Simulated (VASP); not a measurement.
# B16P16H (a cell with a defect) in VASP: notebook, part 3 of 3

VASP 6.6.1. Earlier steps stand in the parts before.

## Step 4: Single point, PBE

File INCAR:

```
SYSTEM = B16P16H
PREC = Accurate ; ENCUT = 420
EDIFF = 1E-6 ; ISMEAR = -1
SIGMA = 0.01 ; LREAL = Auto
LASPH = .True. ; NELM = 120
ALGO = Normal ; ISIF = 2
LWAVE = .False. ; LCHARG = .True.
GGA = PE ; LELF = .True.
LVHAR = .True. ; NBANDS = 86
NELECT = 130.0 ; GGA_COMPAT = .False.
```

File KPOINTS:

```
regular mesh
0
Gamma
  1 1 1
  0 0 0
```

File POSCAR:

```
B16P16H
1.0
   -4.5480984036      4.5480984036     -4.5480984036
    4.5480984036      4.5480984036      4.5480984036
    4.5480984036     -4.5480984036     -4.5480984036
B P H
16 16 1
Direct
    0.0016244143      0.0014253907     -0.0003820021
   -0.0012211708      0.2486225042      0.7495417367
   -0.0012574032      0.4985773258      0.4995494494
    0.0017433867      0.7486710994      0.2524676838
    0.2488232260     -0.0014723890      0.7495526545
    0.2500252001      0.2497947384      0.5007044248
    0.2488842185      0.4985696857      0.2495550282
    0.2480274734      0.7488109186     -0.0002805514
    0.4987533992     -0.0014812424      0.4995852219
    0.4988210457      0.2485982258      0.2495544953
    0.4959732320      0.4957478013     -0.0003458636
    0.4960875877      0.7487476251      0.7468155614
    0.7489313964      0.0015113464      0.2524489444
    0.7490132953      0.2478259297     -0.0002925515
    0.7489438661      0.4957834484      0.7467687150
    0.7490209243      0.7487905848      0.4987058705
   -0.0012870977     -0.0015079043      0.7489387177
   -0.0003425965      0.2491766958      0.5001043043
   -0.0012127070      0.4980157716      0.2494677756
   -0.0077725276      0.7486552021     -0.0004153334
    0.2493608804     -0.0005921713      0.5001013963
    0.2493882025      0.2491124552      0.2503569197
    0.2483498451      0.4987747834     -0.0004080611
    0.2483539316      0.7486082802      0.7496996083
    0.4982851140     -0.0014776560      0.2495228304
    0.4990085994      0.2480872948     -0.0004027610
    0.5058774143      0.5056265323      0.7565854234
    0.4990444749      0.7486278977      0.4990990603
    0.7489056647     -0.0079000771     -0.0003742660
    0.7488394616      0.2480921582      0.7496933413
    0.7488610743      0.4988170480      0.4990986709
    0.7489048086      0.7486387336      0.2428472355
    0.7485024689      0.7485752190      0.9993241219
```

Potentials or basis: VASP PAW PBE potentials, release 64 (B, P, H).

On the command line:

```sh
$ cat potpaw_PBE.64/B/POTCAR potpaw_PBE.64/P/POTCAR potpaw_PBE.64/H/POTCAR > POTCAR
$ mpirun -np 1 vasp_gam > vasp.out
```

OUTCAR:

```text
SYSTEM = B16P16H
   PREC = Accurate
   ENCUT = 420
   EDIFF = 1E-6
   ISMEAR = -1
   LREAL = Auto
   LASPH = .True.
   NELM = 120
   ISIF = 2
   GGA = PE
   NELECT = 130.0

 ion  position               nearest neighbor table
   1  0.002  0.001  1.000-  22 1.96  17 1.96  29 1.97  20 1.97
   2  0.999  0.249  0.750-  30 1.97  17 1.97  18 1.97  23 1.97
   3  0.999  0.499  0.500-  31 1.97  18 1.97  19 1.97  24 1.97
   4  0.002  0.749  0.252-  21 1.96  19 1.96  32 1.97  20 1.97
   5  0.249  0.999  0.750-  24 1.97  17 1.97  21 1.97  26 1.97
   6  0.250  0.250  0.501-  22 1.97  18 1.97  21 1.97  27 2.02
[... 11 lines left out ...]
  18  1.000  0.249  0.500-  13 1.96   3 1.97   2 1.97   6 1.97
  19  0.999  0.498  0.249-   4 1.96   7 1.97  14 1.97   3 1.97
  20  0.992  0.749  1.000-  33 1.92   1 1.97  15 1.97   4 1.97   8 2.01
  21  0.249  0.999  0.500-   4 1.96   9 1.97   5 1.97   6 1.97
  22  0.249  0.249  0.250-   1 1.96  10 1.97   7 1.97   6 1.97
  23  0.248  0.499  1.000-  11 1.96   7 1.97   2 1.97   8 1.97
  24  0.248  0.749  0.750-  12 1.96   5 1.97   3 1.97   8 1.97
  25  0.498  0.999  0.250-  13 1.96  10 1.97   9 1.97   8 1.97
  26  0.499  0.248  1.000-  11 1.96  10 1.97   5 1.97  14 1.97
  27  0.506  0.506  0.757-  33 1.91  15 1.97  12 1.97  11 1.97   6 2.02
  28  0.499  0.749  0.499-  12 1.96   9 1.97   7 1.97  16 1.97
  29  0.749  0.992  1.000-  33 1.92   1 1.97  12 1.97  13 1.97  14 2.01
  30  0.749  0.248  0.750-  15 1.96   2 1.97   9 1.97  14 1.97
  31  0.749  0.499  0.499-  15 1.96   3 1.97  10 1.97  16 1.97
  32  0.749  0.749  0.243-  33 1.92   4 1.97  13 1.97  11 1.97  16 2.01
  33  0.749  0.749  0.999-  27 1.91  29 1.92  32 1.92  20 1.92

  LATTYP: Found a body centered cubic cell.
 ALAT       =     9.0961968072

  Lattice vectors:

 A1 = (  -4.5480984036,   4.5480984036,  -4.5480984036)
 A2 = (   4.5480984036,   4.5480984036,   4.5480984036)
 A3 = (   4.5480984036,  -4.5480984036,  -4.5480984036)

Analysis of symmetry for initial positions (statically):
=====================================================================
 Subroutine PRICEL returns:
 Original cell was already a primitive cell.

 Routine SETGRP: Setting up the symmetry group for a
 body centered cubic supercell.

 Subroutine GETGRP returns: Found  1 space group operations
 (whereof  1 operations were pure point group operations)
 out of a pool of 48 trial point group operations.

The static configuration has the point symmetry C_1 .

Analysis of symmetry for dynamics (positions and initial velocities):
=====================================================================
 Subroutine PRICEL returns:
 Original cell was already a primitive cell.

 Routine SETGRP: Setting up the symmetry group for a
 body centered cubic supercell.

 Subroutine GETGRP returns: Found  1 space group operations
 (whereof  1 operations were pure point group operations)
 out of a pool of 48 trial point group operations.

The dynamic configuration has the point symmetry C_1 .

 Subroutine INISYM returns: Found  1 space group operations
 (whereof  1 operations are pure point group operations),
 and found     1 'primitive' translations

----------------------------------------------------------------------------------------

                                     Primitive cell

  volume of cell :     376.3133

  direct lattice vectors                    reciprocal lattice vectors
    -4.548098404  4.548098404 -4.548098404     0.000000000  0.109936056 -0.109936056
     4.548098404  4.548098404  4.548098404     0.109936056  0.109936056  0.000000000
     4.548098404 -4.548098404 -4.548098404     0.109936056  0.000000000 -0.109936056

  length of vectors
[... 104 lines left out ...]
   total plane-waves  NPLWV = 157464
   dimension x,y,z NGX =    54 NGY =   54 NGZ =   54
   dimension x,y,z NGXF=   108 NGYF=  108 NGZF=  108
   ions per type =              16  16   1
   NGX,Y,Z   is equivalent  to a cutoff of  11.40, 11.40, 11.40 a.u.
   NGXF,Y,Z  is equivalent  to a cutoff of  22.79, 22.79, 22.79 a.u.
 SYSTEM =  B16P16H
   PREC   = accura    normal or accurate (medium, high low for compatibility)
   ISTART =      0    job   : 0-new  1-cont  2-samecut
   ICHARG =      2    charge: 1-file 2-atom 10-const
   ISPIN  =      1    spin polarized calculation?
   LNONCOLLINEAR =      F non collinear calculations
   LSORBIT =      F    spin-orbit coupling
   LASPH  =      T    aspherical Exc in radial PAW
   ENCUT  =  420.0 eV  30.87 Ry    5.56 a.u.  13.16 13.16 13.16*2*pi/ulx,y,z
   NELM   =    120;   NELMIN=  2; NELMDL= -5     # of ELM steps
   EDIFF  = 0.1E-05   stopping-criterion for ELM
   LREAL  =      T    real-space projection
   EDIFFG = 0.1E-04   stopping-criterion for IOM
   NSW    =      0    number of steps for IOM
   IBRION =     -1    ionic relax: 0-MD 1-quasi-New 2-CG
   NFREE  =      0    steps in history (QN), initial steepest desc. (CG)
   ISIF   =      2    stress and relaxation
   ISYM   =      2    0-nonsym 1-usesym 2-fastsym
   POTIM  = 0.5000    time-step for ionic-motion
   TEBEG  =    0.0;   TEEND  =   0.0 temperature during run
   PSTRESS=    0.0 pullay stress
   NELECT =     130.0000    total number of electrons
   NUPDOWN=      -1.0000    fix difference up-down
   EMIN   =  10.00;   EMAX   =-10.00  energy-range for DOS
   EFERMI =   0.00;   METHOD = LEGACY
   ISMEAR =    -1;   SIGMA  =   0.01  broadening in eV -4-tet -1-fermi 0-gaus
   EFERMI_NEDOS =   21; number of points for ismear=-14 and -15
   IALGO  =     38    algorithm
   IMIX   =      4    mixing-type and parameters
     AMIX     =   0.40;   BMIX     =  1.00
     AMIX_MAG =   1.60;   BMIX_MAG =  1.00
  volume/ion in A,a.u.               =      11.40        76.95
  Fermi-wavevector in a.u.,A,eV,Ry     =   1.148699  2.170726 17.953003  1.319509
  Thomas-Fermi vector in A             =   2.285372
   LORBIT       =      0    0 simple, 1 ext, 2 COOP (PROOUT), +10 PAW based schemes
   GGA     = PE    functional components
   LHFCALC =     F    Hartree Fock is set to
   AEXX    =    0.0000 exact exchange contribution
   IVDW    =     0    specifies the selected vdW correction
   LEPSILON=     F    determine dielectric tensor
   LRPA    =     F    only Hartree local field effects (RPA)
 non-spin polarized calculation
  energy-cutoff  :      420.00
  volume of cell :      376.31
 maximum number of plane-waves:      3698
 NGX is ok and might be reduce to    54
   NGX = 27   NGY = 27   NGZ = 27

 number of electron     129.9999987 magnetization

 Free energy of the ion-electron system (eV)
  ---------------------------------------------------
  ext. energy  EPLUGINS =         0.00000000
  ---------------------------------------------------
  free energy    TOTEN  =      -195.67376917 eV

  energy without entropy =     -195.67376917  energy(sigma->0) =     -195.67376917

 E-fermi :   7.7548     XC(G=0): -10.9273

 val. band max:        7.4437642776   @ k =   0.0000   0.0000   0.0000
 cond. band min:       8.7368322643   @ k =   0.0000   0.0000   0.0000
 fundamental gap:      1.2930679867
 Fermi energy:         7.7547847041

 k-point     1 :       0.0000    0.0000    0.0000
  band No.  band energies     occupation
      1      -8.0843      2.00000
      2      -5.7741      2.00000
      3      -5.2372      2.00000
      4      -5.2360      2.00000
      5      -5.2356      2.00000
      6      -5.2272      2.00000
[... 69 lines left out ...]
     76      11.1442      0.00000
     77      11.1447      0.00000
 [bands above 77 left out]

------------------------ aborting loop because EDIFF is reached ----------------------------------------

  FORCE on cell =-STRESS in cart. coord.  units (eV):
  Direction    XX          YY          ZZ          XY          YZ          ZX
  --------------------------------------------------------------------------------------
  -------------------------------------------------------------------------------------
  Total       15.9274951     15.9246090     15.9300763      0.0056027     -0.0020350      0.0314564
  in kB       67.8123059     67.8000184     67.8232958      0.0238540     -0.0086643      0.1339274
  external PRESSURE =      67.8118734 kB  Pullay stress =       0.0000000 kB

 VOLUME and BASIS-vectors are now :
 -----------------------------------------------------------------------------
  energy-cutoff  :      420.00
  volume of cell :      376.31
      direct lattice vectors                 reciprocal lattice vectors
    -4.548098404  4.548098404 -4.548098404     0.000000000  0.109936056 -0.109936056
     4.548098404  4.548098404  4.548098404     0.109936056  0.109936056  0.000000000
     4.548098404 -4.548098404 -4.548098404     0.109936056  0.000000000 -0.109936056

 POSITION                                       TOTAL-FORCE (eV/Angst)
 -----------------------------------------------------------------------------------
      4.54546     -4.53249     -4.54727        -0.001640      0.196672     -0.000111
     -0.00280      2.26431     -6.82077        -0.006285      0.008139     -0.008891
     -0.00280      4.53796     -4.54680        -0.005973      0.010356     -0.010052
      4.54535      2.26471      2.24885        -0.005438      0.004071     -0.179096
      6.81877      2.26404      0.00069         0.007353      0.010974      0.004345
      2.27620     -0.00402     -2.27830         0.068655      0.063943     -0.068753
[... 25 lines left out ...]
      1.10328      5.70648     -1.10570         0.173452     -0.172410     -0.167364
      4.54536      2.26383     -4.54469        -0.001270      0.000730     -0.009990
 -----------------------------------------------------------------------------------
    total drift:                               -0.000537     -0.003579     -0.000630

  FREE ENERGIE OF THE ION-ELECTRON SYSTEM (eV)
  ---------------------------------------------------
  free  energy   TOTEN  =      -195.6737691713 eV

  energy  without entropy=     -195.6737691713  energy(sigma->0) =     -195.67376917
```

Run time: 68 s. Hardware: 1 thread of Intel Xeon 8481C, shared host; peak memory 0.37 GiB.

What came out:

| Item | Value |
| --- | --- |
| Free energy | -195.6738 eV |
| Largest force | 0.374 eV/Å |

Forces on the atoms (eV/Å):
```
B   -0.002  0.197  0.000
B   -0.006  0.008 -0.009
B   -0.006  0.010 -0.010
B   -0.005  0.004 -0.179
B    0.007  0.011  0.004
B    0.069  0.064 -0.069
B    0.007 -0.002 -0.005
B    0.051 -0.071  0.067
B    0.003  0.013  0.002
B    0.006  0.000 -0.008
B   -0.005 -0.177  0.000
B   -0.003 -0.001  0.189
B    0.185  0.000  0.000
B   -0.069 -0.067 -0.053
B   -0.182  0.002  0.002
B   -0.071  0.054  0.072
P    0.213  0.216 -0.212
P    0.222 -0.212  0.209
P    0.212  0.204 -0.214
P   -0.164  0.163 -0.173
P   -0.206 -0.212 -0.222
P   -0.212  0.220  0.216
P   -0.198 -0.212 -0.195
P   -0.201  0.195  0.210
P    0.215  0.206 -0.206
P    0.199 -0.210  0.204
P   -0.172 -0.178  0.175
P    0.198 -0.203  0.212
P    0.167  0.158  0.165
P   -0.209  0.195  0.203
P   -0.213 -0.204 -0.196
P    0.173 -0.172 -0.167
H   -0.001  0.001 -0.010
```

Levels at points of the mesh, in eV from the Fermi level:
```
           k point  band 62  band 63  band 64  band 65  band 66  band 67  band 68  band 69
(0.00, 0.00, 0.00)    -0.85    -0.31    -0.31    -0.31     0.98     0.98     1.27     1.27
```

Caveat: the k points lie up to 0.98 Å⁻¹ apart, too coarse for converged energies, forces and pressures; the cell carries a net charge on a neutralising background, which shifts energy and pressure; the cell is charged against a uniform background, so pressure and absolute levels hang on convention.
